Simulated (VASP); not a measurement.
# LiCmO2: relaxation of shape and atoms at fixed volume with PBE

The system is LiCmO2.

```
Li Cm O
1.0
     1.72185    0.99411    6.25098
    -1.72185    0.99411    6.25098
     0.00000   -1.98822    6.25098
Li Cm O
1 1 2
Direct
  0.50000 0.50000 0.50000
  0.00000 0.00000 0.00000
  0.26670 0.26670 0.26670
  0.73330 0.73330 0.73330
```

```yaml
Program: VASP 6.6.1
Task: relaxation of shape and atoms at fixed volume
Functional: PBE
Potentials_or_basis: VASP PAW PBE potentials, release 64 (Li_sv, Cm, O)
Cutoff: 750 eV
k_mesh: 6 × 6 × 6
Occupations: gaussian, width 0.05 eV
Spin: collinear spin
Starting_moments: "[0.0, 6.91, 0.0, 0.0] μB"
Dipole_correction: no
Further_INCAR_settings: ALGO = Normal; EDIFF = 1e-07; IBRION = 2; EDIFFG = -0.04; NSW = 60; ISIF = 4
```

* Energy gained by relaxing: 89.0 meV/atom
* Ionic steps: 7
* Pressure after relaxing: -8.3 GPa
* Largest force after relaxing: 0.013 eV/Å
* Band gap on the k mesh: 1.09 eV
* Net moment: 7.00 μB per cell
* Site moments: Li +0.00; Cm +6.71; O +0.01 μB
* Valence electrons inside the program's atomic spheres: Li 2.02; Cm 16.22; O 4.94

Forces on the atoms (eV/Å):
```
Li   0.000  0.000  0.000
Cm   0.000  0.000  0.000
O    0.000  0.000  0.013
O    0.000  0.000 -0.013
```

Stress tensor (GPa, compression positive):
```
-8.42  0.00  0.00
 0.00 -8.42  0.00
 0.00  0.00 -8.08
```

Step by step:
```
step  energy change (eV)  largest force (eV/Å)  pressure (GPa)  volume (Å³)
   1              0.0000                0.8528           -0.27        64.20
   2             -0.2700                0.5159           -4.10        64.20
   3             -0.3503                0.2362           -7.18        64.20
   4             -0.3509                0.2104           -7.50        64.20
   5             -0.3508                0.1977           -7.60        64.20
   6             -0.3552                0.0724           -8.02        64.20
   7             -0.3561                0.0132           -8.31        64.20
```

Final structure:
```
CELL_PARAMETERS angstrom
1.80513 1.04219 5.68754
-1.80513 1.04219 5.68754
0.00000 -2.08438 5.68754
ATOMIC_POSITIONS crystal
Li 0.50000 0.50000 0.50000
Cm 0.00000 0.00000 0.00000
O 0.26097 0.26097 0.26097
O 0.73903 0.73903 0.73903
```

Levels at points of the mesh, in eV from the valence-band top:
Spin up:
| k point | band 18 | band 19 | band 20 | band 21 | band 22 | band 23 |
| --- | --- | --- | --- | --- | --- | --- |
| (0.00, 0.00, 0.00) | -0.03 | 0.00 | 0.00 | 1.09 | 4.22 | 4.22 |
| (0.50, 0.00, 0.00) | -1.25 | -0.50 | -0.37 | 2.55 | 4.16 | 5.95 |
| (0.50, 0.50, 0.00) | -1.28 | -0.43 | -0.35 | 2.39 | 4.64 | 4.89 |
| (0.50, 0.50, 0.50) | -0.36 | -0.02 | -0.02 | 2.24 | 3.80 | 4.23 |
Spin down:
```
           k point  band 11  band 12  band 13  band 14  band 15  band 16
(0.00, 0.00, 0.00)    -2.43    -2.29    -2.29     1.53     2.04     2.55
(0.50, 0.00, 0.00)    -2.72    -2.12    -2.04     2.30     2.33     2.45
(0.50, 0.50, 0.00)    -2.60    -2.45    -2.25     2.27     2.29     2.42
(0.50, 0.50, 0.50)    -3.28    -2.32    -2.32     2.00     2.55     2.55
```

Run time: 74 min on 1 thread of Intel(R) Xeon(R) Platinum 8259CL CPU @ 2.50GHz (Skylake/Cascade Lake) (shared host), peak memory 0.86 GiB.

Caveat: the magnetic or orbital state may not be the lowest; spin-orbit coupling is left out, which moves the levels of the heavy elements. A k mesh can miss the band edges.
